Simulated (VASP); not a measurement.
# Si (P1) in VASP: notebook

Runs on Si. Level: PBE. Tasks: single point.

All numbers are computed with VASP 6.6.1; they aren't measurements. Logs are shortened: lines on timing, memory, paths and dates and some standing lists are left out, and cuts for length are marked.

**1. The cell of the first run**

The typed cell holds 12 atoms: a = 5.276 Å, b = 5.138 Å, c = 10.216 Å, α = 82.38°, β = 67.88°, γ = 88.48°.

**2. Single point, PBE**

Input file INCAR:

```
PREC = Accurate
ENCUT = 520
EDIFF = 1E-6
ISMEAR = 0
SIGMA = 0.2
LREAL = F
LASPH = T
NELM = 100
ALGO = Normal
ISIF = 2
LWAVE = F
LCHARG = F
GGA = PE
NBANDS = 36
```

Input file KPOINTS:

```
Automatic mesh
0
Gamma
  4 4 2
```

Input file POSCAR:

```
Si
1.0
    3.6697487350      1.2982224393      3.5620082841
   -3.5709028806      1.8061777022      3.2229219591
    1.0022996569     -7.1183093314      7.2595313764
Si
12
Direct
    0.2275979211      0.0590211981      0.2926832335
    0.1330750558      0.1778251070      0.7552330059
    0.4151994848      0.2765588766      0.0552178635
    0.5866437651      0.0764182069      0.5765823531
    0.1004671323      0.6146236014      0.0464503713
    0.1350289417      0.5484989021      0.5775312490
    0.4828785086      0.8440441198      0.4177175329
    0.3741580022      0.9808753565      0.9049022539
    0.9234166012      0.7291344612      0.2801150789
    0.8218354366      0.8508460486      0.7403851601
    0.9527754977      0.3619900472      0.4349060272
    0.8469236528      0.4801640744      0.9182758707
```

Potentials or basis: VASP PAW PBE potentials, release 64 (Si).

Command:

```
> cat potpaw_PBE.64/Si/POTCAR > POTCAR
> mpirun -np 1 vasp_std > vasp.out
```

OUTCAR:

```text
PREC = Accurate
   ENCUT = 520
   EDIFF = 1E-6
   ISMEAR = 0
   LREAL = F
   LASPH = T
   NELM = 100
   ISIF = 2
   GGA = PE

 ion  position               nearest neighbor table
   1  0.228  0.059  0.293-   7 2.35  11 2.35   3 2.38   9 2.41
   2  0.133  0.178  0.755-  10 2.44   8 2.44   6 2.45  12 2.48   4 2.50
   3  0.415  0.277  0.055-  12 2.36   8 2.37   1 2.38   5 2.39
   4  0.587  0.076  0.577-  11 2.34   7 2.36   2 2.50  10 2.58   8 3.08
   5  0.100  0.615  0.046-   8 2.36   9 2.36  12 2.36   3 2.39
   6  0.135  0.548  0.578-  11 2.33   7 2.36   2 2.45  10 2.53
   7  0.483  0.844  0.418-   9 2.33   1 2.35   6 2.36   4 2.36
   8  0.374  0.981  0.905-   5 2.36   3 2.37   2 2.44  10 2.46   4 3.08
   9  0.923  0.729  0.280-   7 2.33  11 2.34   5 2.36   1 2.41
  10  0.822  0.851  0.740-   2 2.44   8 2.46  12 2.49   6 2.53   4 2.58
  11  0.953  0.362  0.435-   6 2.33   9 2.34   4 2.34   1 2.35
  12  0.847  0.480  0.918-   3 2.36   5 2.36   2 2.48  10 2.49

  LATTYP: Found a triclinic cell.
 ALAT       =     5.2763946304
 B/A-ratio  =     1.4142347517
 C/A-ratio  =     2.0487366229
 COS(alpha) =     0.0016733098
 COS(beta)  =     0.3431946104
 COS(gamma) =     0.7253976343

  Lattice vectors:

 A1 = (   3.6697487350,   1.2982224393,   3.5620082841)
 A2 = (   0.0988458544,   3.1044001415,   6.7849302432)
 A3 = (   4.5732025375,  -8.9244870336,   4.0366094173)

Analysis of symmetry for initial positions (statically):
=====================================================================
 Subroutine PRICEL returns:
 Original cell was already a primitive cell.

 Routine SETGRP: Setting up the symmetry group for a
 triclinic supercell.

 Subroutine GETGRP returns: Found  1 space group operations
 (whereof  1 operations were pure point group operations)
 out of a pool of  2 trial point group operations.

The static configuration has the point symmetry C_1 .

Analysis of symmetry for dynamics (positions and initial velocities):
=====================================================================
 Subroutine PRICEL returns:
 Original cell was already a primitive cell.

 Routine SETGRP: Setting up the symmetry group for a
 triclinic supercell.

 Subroutine GETGRP returns: Found  1 space group operations
 (whereof  1 operations were pure point group operations)
 out of a pool of  2 trial point group operations.

The dynamic configuration has the point symmetry C_1 .

 Subroutine INISYM returns: Found  1 space group operations
 (whereof  1 operations are pure point group operations),
 and found     1 'primitive' translations

----------------------------------------------------------------------------------------

                                     Primitive cell

  volume of cell :     254.2494

  direct lattice vectors                    reciprocal lattice vectors
     3.669748735  1.298222439  3.562008284     0.141804706  0.114664644  0.092855525
    -3.570902881  1.806177702  3.222921959    -0.136794680  0.090739478  0.107861085
     1.002299657 -7.118309331  7.259531376    -0.008847810 -0.096546544  0.044303134

  length of vectors
     5.276394630  5.138175866 10.216444007     0.204642868  0.196419070  0.106594027

  position of ions in fractional coordinates (direct lattice)
     0.227597921  0.059021198  0.292683234
     0.133075056  0.177825107  0.755233006
     0.415199485  0.276558877  0.055217863
     0.586643765  0.076418207  0.576582353
     0.100467132  0.614623601  0.046450371
     0.135028942  0.548498902  0.577531249
     0.482878509  0.844044120  0.417717533
     0.374158002  0.980875357  0.904902254
     0.923416601  0.729134461  0.280115079
     0.821835437  0.850846049  0.740385160
     0.952775498  0.361990047  0.434906027
     0.846923653  0.480164074  0.918275871

  ion indices of the primitive-cell ions
   primitive index   ion index
                 1           1
                 2           2
                 3           3
                 4           4
                 5           5
                 6           6
                 7           7
                 8           8
                 9           9
                10          10
                11          11
                12          12

----------------------------------------------------------------------------------------

 KPOINTS: Automatic mesh

Automatic generation of k-mesh.
 Grid dimensions read from file:
 generate k-points for:    4    4    2

 Generating k-lattice:

  Cartesian coordinates                     Fractional coordinates (reciprocal lattice)
     0.035451176  0.028666161  0.023213881     0.250000000 -0.000000000  0.000000000
    -0.034198670  0.022684869  0.026965271     0.000000000  0.250000000  0.000000000
    -0.004423905 -0.048273272  0.022151567     0.000000000  0.000000000  0.500000000

  Length of vectors
     0.051160717  0.049104768  0.053297014

  Shift w.r.t. Gamma in fractional coordinates (k-lattice)
     0.000000000  0.000000000  0.000000000

 Subroutine IBZKPT returns following result:
 ===========================================

 Found     20 irreducible k-points:

 Following reciprocal coordinates:
            Coordinates               Weight
  0.000000  0.000000  0.000000      1.000000
  0.250000 -0.000000  0.000000      2.000000
  0.500000 -0.000000  0.000000      1.000000
  0.000000  0.250000 -0.000000      2.000000
  0.250000  0.250000  0.000000      2.000000
  0.500000  0.250000  0.000000      2.000000
[... 12 lines left out ...]
  0.250000  0.500000  0.500000      2.000000
  0.500000  0.500000  0.500000      1.000000
   k-points           NKPTS =     20   k-points in BZ     NKDIM =     20   number of bands    NBANDS=     36
   number of dos      NEDOS =    301   number of ions     NIONS =     12
   total plane-waves  NPLWV = 128000
   dimension x,y,z NGX =    40 NGY =   40 NGZ =   80
   dimension x,y,z NGXF=    80 NGYF=   80 NGZF=  160
   ions per type =              12
   NGX,Y,Z   is equivalent  to a cutoff of  12.60, 12.94, 13.02 a.u.
   NGXF,Y,Z  is equivalent  to a cutoff of  25.21, 25.88, 26.04 a.u.
 SYSTEM =  unknown system
   PREC   = accura    normal or accurate (medium, high low for compatibility)
   ISTART =      0    job   : 0-new  1-cont  2-samecut
   ICHARG =      2    charge: 1-file 2-atom 10-const
   ISPIN  =      1    spin polarized calculation?
   LNONCOLLINEAR =      F non collinear calculations
   LSORBIT =      F    spin-orbit coupling
   LASPH  =      T    aspherical Exc in radial PAW
   ENCUT  =  520.0 eV  38.22 Ry    6.18 a.u.   9.81  9.55 19.00*2*pi/ulx,y,z
   NELM   =    100;   NELMIN=  2; NELMDL= -5     # of ELM steps
   EDIFF  = 0.1E-05   stopping-criterion for ELM
   LREAL  =      F    real-space projection
   EDIFFG = 0.1E-04   stopping-criterion for IOM
   NSW    =      0    number of steps for IOM
   IBRION =     -1    ionic relax: 0-MD 1-quasi-New 2-CG
   NFREE  =      0    steps in history (QN), initial steepest desc. (CG)
   ISIF   =      2    stress and relaxation
   ISYM   =      2    0-nonsym 1-usesym 2-fastsym
   POTIM  = 0.5000    time-step for ionic-motion
   TEBEG  =    0.0;   TEEND  =   0.0 temperature during run
   PSTRESS=    0.0 pullay stress
   NELECT =      48.0000    total number of electrons
   NUPDOWN=      -1.0000    fix difference up-down
   EMIN   =  10.00;   EMAX   =-10.00  energy-range for DOS
   EFERMI =   0.00;   METHOD = LEGACY
   ISMEAR =     0;   SIGMA  =   0.20  broadening in eV -4-tet -1-fermi 0-gaus
   EFERMI_NEDOS =   21; number of points for ismear=-14 and -15
   IALGO  =     38    algorithm
   IMIX   =      4    mixing-type and parameters
     AMIX     =   0.40;   BMIX     =  1.00
     AMIX_MAG =   1.60;   BMIX_MAG =  1.00
  volume/ion in A,a.u.               =      21.19       142.98
  Fermi-wavevector in a.u.,A,eV,Ry     =   0.939151  1.774737 12.000393  0.882004
  Thomas-Fermi vector in A             =   2.066434
   LORBIT       =      0    0 simple, 1 ext, 2 COOP (PROOUT), +10 PAW based schemes
   GGA     = PE    functional components
   LHFCALC =     F    Hartree Fock is set to
   AEXX    =    0.0000 exact exchange contribution
   IVDW    =     0    specifies the selected vdW correction
   LEPSILON=     F    determine dielectric tensor
   LRPA    =     F    only Hartree local field effects (RPA)
 non-spin polarized calculation
 Gauss-broadening in eV      SIGMA  =   0.20
  energy-cutoff  :      520.00
  volume of cell :      254.25
 maximum number of plane-waves:      6864
   NGX = 19   NGY = 19   NGZ = 37

 number of electron      48.0000000 magnetization

 Free energy of the ion-electron system (eV)
  ---------------------------------------------------
  ext. energy  EPLUGINS =         0.00000000
  ---------------------------------------------------
  free energy    TOTEN  =       -62.41289219 eV

  energy without entropy =      -62.36538670  energy(sigma->0) =      -62.38913944

 E-fermi :   5.5497     XC(G=0):  -9.1194

 val. band max:        5.4787103092   @ k =   0.5000  -0.0000   0.0000
 cond. band min:       5.5994183200   @ k =   0.0000   0.5000  -0.0000
 fundamental gap:      0.1207080108
 Fermi energy:         5.5497292496

 k-point     1 :       0.0000    0.0000    0.0000
  band No.  band energies     occupation
      1      -6.6228      2.00000
      2      -5.3812      2.00000
      3      -4.8740      2.00000
      4      -2.6375      2.00000
      5      -2.2776      2.00000
      6      -2.1793      2.00000
[... 28 lines left out ...]
     35       8.6785      0.00000
     36       9.0480      0.00000

 k-point     2 :       0.2500   -0.0000    0.0000
  band No.  band energies     occupation
      1      -6.3097      2.00000
      2      -5.4129      2.00000
      3      -4.4300      2.00000
      4      -3.7825      2.00000
      5      -3.3186      2.00000
      6      -1.9377      2.00000
[... 694 lines left out ...]
 k-point    20 :       0.5000    0.5000    0.5000
  band No.  band energies     occupation
      1      -4.7739      2.00000
      2      -4.6083      2.00000
      3      -4.5121      2.00000
      4      -4.2361      2.00000
      5      -3.7515      2.00000
      6      -3.4378      2.00000
[... 28 lines left out ...]
     35       8.9795      0.00000
     36       9.1002      0.00000

------------------------ aborting loop because EDIFF is reached ----------------------------------------

  FORCE on cell =-STRESS in cart. coord.  units (eV):
  Direction    XX          YY          ZZ          XY          YZ          ZX
  --------------------------------------------------------------------------------------
  -------------------------------------------------------------------------------------
  Total       -0.1460877     -0.1536963     -0.1354383     -0.0204447     -0.0203702     -0.0002948
  in kB       -0.9205858     -0.9685323     -0.8534777     -0.1288342     -0.1283648     -0.0018580
  external PRESSURE =      -0.9141986 kB  Pullay stress =       0.0000000 kB

 VOLUME and BASIS-vectors are now :
 -----------------------------------------------------------------------------
  energy-cutoff  :      520.00
  volume of cell :      254.25
      direct lattice vectors                 reciprocal lattice vectors
     3.669748735  1.298222439  3.562008284     0.141804706  0.114664644  0.092855525
    -3.570902881  1.806177702  3.222921959    -0.136794680  0.090739478  0.107861085
     1.002299657 -7.118309331  7.259531376    -0.008847810 -0.096546544  0.044303134

 POSITION                                       TOTAL-FORCE (eV/Angst)
 -----------------------------------------------------------------------------------
      0.91782     -1.68133      3.12567        -0.005243      0.002159      0.002546
      0.61033     -4.88204      6.52977         0.000197      0.005335     -0.009806
      0.59146      0.64548      2.77113         0.007448     -0.005916     -0.000373
      2.45786     -3.20467      6.52164        -0.001379      0.005633      0.002555
     -1.77951      0.90990      2.67596        -0.007985     -0.001881      0.007603
     -0.88425     -2.94506      6.44135        -0.003213      0.003038     -0.002506
     -0.82328     -0.82207      7.47274        -0.003179      0.000598      0.000389
     -1.22256     -4.18400     11.06320        -0.000795     -0.008178      0.002672
      1.06580      0.52180      7.67267         0.005125      0.011354     -0.010425
      0.71973     -2.66659     11.04444         0.002328      0.002638      0.008524
      2.63972     -1.20506      7.71767         0.001285     -0.006344     -0.004120
      2.31377     -4.56981     11.23053         0.005411     -0.008435      0.002943
 -----------------------------------------------------------------------------------
    total drift:                               -0.000022     -0.000142     -0.000011

  FREE ENERGIE OF THE ION-ELECTRON SYSTEM (eV)
  ---------------------------------------------------
  free  energy   TOTEN  =       -62.4128921857 eV

  energy  without entropy=      -62.3653867031  energy(sigma->0) =      -62.38913944
```

Wall time 5.8 min (1 thread of AMD EPYC 7R13, shared host); peak memory 0.34 GiB.

Results:

- Free energy: -62.4129 eV
- Pressure: -0.1 GPa
- Largest force: 0.016 eV/Å
- Band gap on the k mesh: zero (band 24 reaches 5.86 eV, above the bottom of band 25 at 5.40 eV)

Forces in eV/Å, atoms in the order of the input:
```
Si  -0.005  0.002  0.003
Si   0.000  0.005 -0.010
Si   0.007 -0.006  0.000
Si  -0.001  0.006  0.003
Si  -0.008 -0.002  0.008
Si  -0.003  0.003 -0.003
Si  -0.003  0.001  0.000
Si  -0.001 -0.008  0.003
Si   0.005  0.011 -0.010
Si   0.002  0.003  0.009
Si   0.001 -0.006 -0.004
Si   0.005 -0.008  0.003
```

(Part 1 of 2 ends here.)
